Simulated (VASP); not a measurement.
# Au: electric field gradients with PBE

The system is Au.

```
CELL_PARAMETERS angstrom
0.00000 2.06460 2.06460
2.06460 0.00000 2.06460
2.06460 2.06460 0.00000
ATOMIC_POSITIONS crystal
Au 0.00000 0.00000 0.00000
```

```
Program                : VASP 6.6.1
Task                   : electric field gradients
Functional             : PBE
Potentials or basis    : VASP PAW PBE potentials, release 64 (Au)
Cutoff                 : 400 eV
k mesh                 : 14 × 14 × 14
Occupations            : fermi-dirac, width 0.03 eV
Spin                   : no spin polarisation
Dipole correction      : no
Further INCAR settings : ALGO = Normal; EDIFF = 1e-08; NBANDS = 12
```

| Quantity | Value |
| --- | --- |
| Pressure | 2.8 GPa |
| Band gap on the k mesh | zero (an odd number of electrons rules out a gap without spin polarisation) |
| Largest electric field gradient by atom | under 0.05 V/Å² on every atom |

Levels at points of the mesh, in eV from the Fermi level:
| k point | band 4 | band 5 | band 6 | band 7 | band 8 | band 9 |
| --- | --- | --- | --- | --- | --- | --- |
| (0.00, 0.00, 0.00) | -4.45 | -3.02 | -3.02 | 14.64 | 18.45 | 18.45 |
| (0.50, 0.00, 0.00) | -1.88 | -1.88 | -0.73 | 2.97 | 14.08 | 16.97 |
| (0.50, 0.50, 0.00) | -1.58 | -1.58 | 1.19 | 5.59 | 9.99 | 9.99 |

Wall time 18 s on 1 thread of Intel Xeon 8481C (shared host), peak memory 0.13 GiB.

Caveat: spin-orbit coupling is left out, which moves the levels of the heavy elements.
